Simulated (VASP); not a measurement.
# IrO2 (P4_2/mnm) in VASP: single point with PBE+D3(BJ)

Aim: the single point of IrO2 with PBE+D3(BJ).

Everything below comes from runs of VASP 6.6.1. Logs are shortened: lines on timing, memory, paths and dates and some standing lists are left out, and cuts for length are marked.

## 1. The cell of the first run

The structure is tetragonal, space group P4_2/mnm (No. 136). The conventional cell has a = 4.503 Å, b = 4.503 Å, c = 3.172 Å, α = 90.00°, β = 90.00°, γ = 90.00°. Within 2.6 Å of Ir (site symmetry mmm) lie 6 O at 1.96 to 2.00 Å. O (site symmetry m2m) has 3 Ir at 1.96 to 2.00 Å and 1 O at 2.44 Å within 2.6 Å.

## 2. Single point, PBE+D3(BJ)

INCAR reads:

```
PREC = Accurate
ENCUT = 700
EDIFF = 1E-6
ISMEAR = 0
SIGMA = 0.1
LREAL = F
LASPH = T
NELM = 120
ALGO = Normal
ISIF = 2
LWAVE = F
LCHARG = T
GGA = PE
IVDW = 12
LELF = T
LVHAR = T
NBANDS = 38
GGA_COMPAT = F
```

KPOINTS reads:

```
Automatic mesh
0
Gamma
  8 8 12
```

POSCAR reads:

```
IrO2
1.0
    4.5028305750      0.0000000000      0.0000000000
    0.0000000000      4.5028305750      0.0000000000
    0.0000000000      0.0000000000      3.1721407595
Ir O
2 4
Direct
    0.0000000000      0.0000000000      0.0000000000
    0.5000000000      0.5000000000      0.5000000000
    0.3085190921      0.3085190921      0.0000000000
    0.1914809079      0.8085190921      0.5000000000
    0.6914809079      0.6914809079      0.0000000000
    0.8085190921      0.1914809079      0.5000000000
```

Potentials or basis: VASP PAW PBE potentials, release 64 (Ir_sv_GW, O).

Launch:

```bash
$ cat potpaw_PBE.64/Ir_sv_GW/POTCAR potpaw_PBE.64/O/POTCAR > POTCAR
$ mpirun -np 1 vasp_std > vasp.out
```

OUTCAR:

```text
PREC = Accurate
   ENCUT = 700
   EDIFF = 1E-6
   ISMEAR = 0
   LREAL = F
   LASPH = T
   NELM = 120
   ISIF = 2
   GGA = PE
   IVDW = 12
 IVDW          = 12

 ion  position               nearest neighbor table
   1  0.000  0.000  0.000-   3 1.96   5 1.96   4 2.00   6 2.00   4 2.00   6 2.00
   2  0.500  0.500  0.500-   4 1.96   6 1.96   5 2.00   3 2.00   3 2.00   5 2.00
   3  0.309  0.309  0.000-   1 1.96   2 2.00   2 2.00
   4  0.191  0.809  0.500-   2 1.96   1 2.00   1 2.00
   5  0.691  0.691  0.000-   1 1.96   2 2.00   2 2.00
   6  0.809  0.191  0.500-   2 1.96   1 2.00   1 2.00

  LATTYP: Found a simple tetragonal cell.
 ALAT       =     4.5028305750
 C/A-ratio  =     0.7044770410

  Lattice vectors:

 A1 = (   4.5028305750,   0.0000000000,   0.0000000000)
 A2 = (   0.0000000000,   4.5028305750,   0.0000000000)
 A3 = (   0.0000000000,   0.0000000000,   3.1721407595)

Analysis of symmetry for initial positions (statically):
=====================================================================
 Subroutine PRICEL returns:
 Original cell was already a primitive cell.

 Routine SETGRP: Setting up the symmetry group for a
 simple tetragonal supercell.

 Subroutine GETGRP returns: Found 16 space group operations
 (whereof  8 operations were pure point group operations)
 out of a pool of 16 trial point group operations.

The static configuration has the point symmetry D_2h.
 The point group associated with its full space group is D_4h.

Analysis of symmetry for dynamics (positions and initial velocities):
=====================================================================
 Subroutine PRICEL returns:
 Original cell was already a primitive cell.

 Routine SETGRP: Setting up the symmetry group for a
 simple tetragonal supercell.

 Subroutine GETGRP returns: Found 16 space group operations
 (whereof  8 operations were pure point group operations)
 out of a pool of 16 trial point group operations.

The dynamic configuration has the point symmetry D_2h.
 The point group associated with its full space group is D_4h.

 Subroutine INISYM returns: Found 16 space group operations
 (whereof  8 operations are pure point group operations),
 and found     1 'primitive' translations

----------------------------------------------------------------------------------------

                                     Primitive cell

  volume of cell :      64.3167

  direct lattice vectors                    reciprocal lattice vectors
     4.502830575  0.000000000  0.000000000     0.222082529  0.000000000  0.000000000
     0.000000000  4.502830575  0.000000000     0.000000000  0.222082529  0.000000000
     0.000000000  0.000000000  3.172140759     0.000000000  0.000000000  0.315244523

  length of vectors
     4.502830575  4.502830575  3.172140759     0.222082529  0.222082529  0.315244523

  position of ions in fractional coordinates (direct lattice)
     0.000000000  0.000000000  0.000000000
     0.500000000  0.500000000  0.500000000
     0.308519092  0.308519092  0.000000000
     0.191480908  0.808519092  0.500000000
     0.691480908  0.691480908  0.000000000
     0.808519092  0.191480908  0.500000000

  ion indices of the primitive-cell ions
   primitive index   ion index
                 1           1
                 2           2
                 3           3
                 4           4
                 5           5
                 6           6

----------------------------------------------------------------------------------------

 KPOINTS: Automatic mesh

Automatic generation of k-mesh.
 Grid dimensions read from file:
 generate k-points for:    8    8   12

 Generating k-lattice:

  Cartesian coordinates                     Fractional coordinates (reciprocal lattice)
     0.027760316  0.000000000  0.000000000     0.125000000  0.000000000  0.000000000
     0.000000000  0.027760316  0.000000000     0.000000000  0.125000000  0.000000000
     0.000000000  0.000000000  0.026270377     0.000000000  0.000000000  0.083333333

  Length of vectors
     0.027760316  0.027760316  0.026270377

  Shift w.r.t. Gamma in fractional coordinates (k-lattice)
     0.000000000  0.000000000  0.000000000

 Subroutine IBZKPT returns following result:
 ===========================================

 Found    105 irreducible k-points:

 Following reciprocal coordinates:
            Coordinates               Weight
  0.000000  0.000000  0.000000      1.000000
  0.125000  0.000000  0.000000      4.000000
  0.250000  0.000000  0.000000      4.000000
  0.375000  0.000000  0.000000      4.000000
  0.500000  0.000000  0.000000      2.000000
  0.125000  0.125000  0.000000      4.000000
[... 16 lines left out ...]
  0.375000  0.125000  0.083333     16.000000
  0.500000  0.125000  0.083333      8.000000
 [... further k-points ...]
   k-points           NKPTS =    105   k-points in BZ     NKDIM =    105   number of bands    NBANDS=     38
   number of dos      NEDOS =    301   number of ions     NIONS =      6
   total plane-waves  NPLWV =  44800
   dimension x,y,z NGX =    40 NGY =   40 NGZ =   28
   dimension x,y,z NGXF=    80 NGYF=   80 NGZF=   56
   ions per type =               2   4
   NGX,Y,Z   is equivalent  to a cutoff of  14.77, 14.77, 14.67 a.u.
   NGXF,Y,Z  is equivalent  to a cutoff of  29.54, 29.54, 29.35 a.u.
 SYSTEM =  unknown system
   PREC   = accura    normal or accurate (medium, high low for compatibility)
   ISTART =      0    job   : 0-new  1-cont  2-samecut
   ICHARG =      2    charge: 1-file 2-atom 10-const
   ISPIN  =      1    spin polarized calculation?
   LNONCOLLINEAR =      F non collinear calculations
   LSORBIT =      F    spin-orbit coupling
   LASPH  =      T    aspherical Exc in radial PAW
   ENCUT  =  700.0 eV  51.45 Ry    7.17 a.u.   9.71  9.71  6.84*2*pi/ulx,y,z
   NELM   =    120;   NELMIN=  2; NELMDL= -5     # of ELM steps
   EDIFF  = 0.1E-05   stopping-criterion for ELM
   LREAL  =      F    real-space projection
   EDIFFG = 0.1E-04   stopping-criterion for IOM
   NSW    =      0    number of steps for IOM
   IBRION =     -1    ionic relax: 0-MD 1-quasi-New 2-CG
   NFREE  =      0    steps in history (QN), initial steepest desc. (CG)
   ISIF   =      2    stress and relaxation
   ISYM   =      2    0-nonsym 1-usesym 2-fastsym
   POTIM  = 0.5000    time-step for ionic-motion
   TEBEG  =    0.0;   TEEND  =   0.0 temperature during run
   PSTRESS=    0.0 pullay stress
   NELECT =      58.0000    total number of electrons
   NUPDOWN=      -1.0000    fix difference up-down
   EMIN   =  10.00;   EMAX   =-10.00  energy-range for DOS
   EFERMI =   0.00;   METHOD = LEGACY
   ISMEAR =     0;   SIGMA  =   0.10  broadening in eV -4-tet -1-fermi 0-gaus
   EFERMI_NEDOS =   21; number of points for ismear=-14 and -15
   IALGO  =     38    algorithm
   IMIX   =      4    mixing-type and parameters
     AMIX     =   0.40;   BMIX     =  1.00
     AMIX_MAG =   1.60;   BMIX_MAG =  1.00
  volume/ion in A,a.u.               =      10.72        72.34
  Fermi-wavevector in a.u.,A,eV,Ry     =   1.581647  2.988880 34.036440  2.501608
  Thomas-Fermi vector in A             =   2.681691
   LORBIT       =      0    0 simple, 1 ext, 2 COOP (PROOUT), +10 PAW based schemes
   GGA     = PE    functional components
   LHFCALC =     F    Hartree Fock is set to
   AEXX    =    0.0000 exact exchange contribution
   IVDW    =    12    specifies the selected vdW correction
   LEPSILON=     F    determine dielectric tensor
   LRPA    =     F    only Hartree local field effects (RPA)
 non-spin polarized calculation
 Gauss-broadening in eV      SIGMA  =   0.10
  energy-cutoff  :      700.00
  volume of cell :       64.32
 maximum number of plane-waves:      2726
 NGX is ok and might be reduce to    40

 number of electron      57.9999999 magnetization

 Free energy of the ion-electron system (eV)
  ---------------------------------------------------
  ext. energy  EPLUGINS =         0.00000000
  ---------------------------------------------------
  free energy    TOTEN  =       -43.65152990 eV

  energy without entropy =      -43.63892224  energy(sigma->0) =      -43.64522607

 E-fermi :   7.2389     XC(G=0): -12.2271

 val. band max:        7.2338951072   @ k =   0.3750   0.3750   0.1667
 cond. band min:       7.2430726092   @ k =   0.2500   0.0000   0.3333
 fundamental gap:      0.0091775020
 Fermi energy:         7.2388785567

 k-point     1 :       0.0000    0.0000    0.0000
  band No.  band energies     occupation
      1     -86.2870      2.00000
      2     -86.2854      2.00000
      3     -43.1913      2.00000
      4     -43.1913      2.00000
      5     -43.0867      2.00000
      6     -43.0716      2.00000
[... 30 lines left out ...]
     37      15.7081      0.00000
     38      19.0597      0.00000

 k-point     2 :       0.1250    0.0000    0.0000
  band No.  band energies     occupation
      1     -86.2870      2.00000
      2     -86.2854      2.00000
      3     -43.1911      2.00000
      4     -43.1911      2.00000
      5     -43.0862      2.00000
      6     -43.0722      2.00000
[... 30 lines left out ...]
     37      15.7809      0.00000
     38      18.9357      0.00000

 k-point     3 :       0.2500    0.0000    0.0000
  band No.  band energies     occupation
      1     -86.2868      2.00000
      2     -86.2856      2.00000
      3     -43.1907      2.00000
      4     -43.1906      2.00000
      5     -43.0845      2.00000
      6     -43.0738      2.00000
[... 30 lines left out ...]
     37      16.0338      0.00000
[... 781 lines left out ...]
 k-point    23 :       0.3750    0.1250    0.0833
  band No.  band energies     occupation
      1     -86.2863      2.00000
      2     -86.2857      2.00000
      3     -43.1905      2.00000
      4     -43.1897      2.00000
      5     -43.0886      2.00000
      6     -43.0835      2.00000
[... 30 lines left out ...]
     37      16.7110      0.00000
     38      17.9422      0.00000

 k-point    24 :       0.5000    0.1250    0.0833
  band No.  band energies     occupation
      1     -86.2860      2.00000
      2     -86.2860      2.00000
      3     -43.1900      2.00000
      4     -43.1900      2.00000
      5     -43.0861      2.00000
      6     -43.0861      2.00000
[... 30 lines left out ...]
     37      17.3103      0.00000
     38      17.3103      0.00000

 [... further k-points ...]

------------------------ aborting loop because EDIFF is reached ----------------------------------------

 Edisp (eV)   -1.48025

 E8    (eV) :    -0.5777

  FORCE on cell =-STRESS in cart. coord.  units (eV):
  Direction    XX          YY          ZZ          XY          YZ          ZX
  --------------------------------------------------------------------------------------
  -------------------------------------------------------------------------------------
  Total      -0.14115    -0.14115    -0.13356    -0.00000     0.00000     0.00000
  in kB      -3.51610    -3.51610    -3.32709    -0.00000     0.00000     0.00000
  external pressure =       -3.45 kB  Pullay stress =        0.00 kB

 VOLUME and BASIS-vectors are now :
 -----------------------------------------------------------------------------
  energy-cutoff  :      700.00
  volume of cell :       64.32
      direct lattice vectors                 reciprocal lattice vectors
     4.502830575  0.000000000  0.000000000     0.222082529  0.000000000  0.000000000
     0.000000000  4.502830575  0.000000000     0.000000000  0.222082529  0.000000000
     0.000000000  0.000000000  3.172140759     0.000000000  0.000000000  0.315244523

 POSITION                                       TOTAL-FORCE (eV/Angst)
 -----------------------------------------------------------------------------------
      0.00000      0.00000      0.00000        -0.000000      0.000000      0.000000
      2.25142      2.25142      1.58607        -0.000000      0.000000      0.000000
      1.38921      1.38921      0.00000        -0.004790     -0.004790      0.000000
      0.86221      3.64062      1.58607         0.004790     -0.004790      0.000000
      3.11362      3.11362      0.00000         0.004790      0.004790     -0.000000
      3.64062      0.86221      1.58607        -0.004790      0.004790     -0.000000
 -----------------------------------------------------------------------------------
    total drift:                                0.000000     -0.000000     -0.000000

  FREE ENERGIE OF THE ION-ELECTRON SYSTEM (eV)
  ---------------------------------------------------
  free  energy   TOTEN  =       -45.1317828135 eV

  energy  without entropy=      -45.1191751533  energy(sigma->0) =      -45.12547898
```

Run time: 11 min. Hardware: 1 thread of AMD EPYC, shared host; peak memory 0.41 GiB.

What came out:

| Item | Value |
| --- | --- |
| Free energy | -45.1318 eV |
| Pressure | -0.3 GPa |
| Largest force | 0.007 eV/Å |
| Band gap on the k mesh | zero (bands 29 and 30 overlap by 1.34 eV) |
| Dispersion energy per atom | -0.247 eV |

Forces in eV/Å, atoms in the order of the input:
```
Ir   0.000  0.000  0.000
Ir   0.000  0.000  0.000
O   -0.005 -0.005  0.000
O    0.005 -0.005  0.000
O    0.005  0.005  0.000
O   -0.005  0.005  0.000
```

Caveat: spin-orbit coupling is left out, which moves the levels of the heavy elements.
